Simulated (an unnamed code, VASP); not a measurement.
# HfPbO3 in VASP and in the unnamed code

```xyz
5
Lattice="4.1555 0.0000 0.0000 0.0000 4.1555 0.0000 0.0000 0.0000 4.1555" Properties=species:S:1:pos:R:3 pbc="T T T"
Hf    2.0777    2.0777    2.0777
Pb    0.0000    0.0000    0.0000
O     0.0000    2.0777    2.0777
O     2.0777    0.0000    2.0777
O     2.0777    2.0777    0.0000
```

Alike in both runs: functional BLYP; dispersion D3(BJ); k mesh 5 × 5 × 5; no spin polarisation.

The unnamed code relaxed the structure, and its values are those at the end. VASP's run is a single point on that final structure, the one shown.

```csv
,VASP,unnamed code
version,VASP 6.6.1,unnamed code
potentials or method,"VASP PAW PBE potentials, release 64 (Hf_pv, Pb_d, O), cutoff 600 eV","plane waves, PAW"
occupations,"gaussian, width 0.01 eV",fixed
valence electrons in the cell,42,58
```

```tsv
	VASP	unnamed code	unnamed code less VASP
pressure (GPa)	-1.2	0.0	+1.22
```

VASP's potentials were made for PBE, not for BLYP. VASP's potentials hold 42 valence electrons a cell and the unnamed code's 58, so a difference there can come from the potentials and not from the codes. The unnamed code's warnings: relaxed geometry near dispersion switch.

Spin-orbit coupling is off throughout.
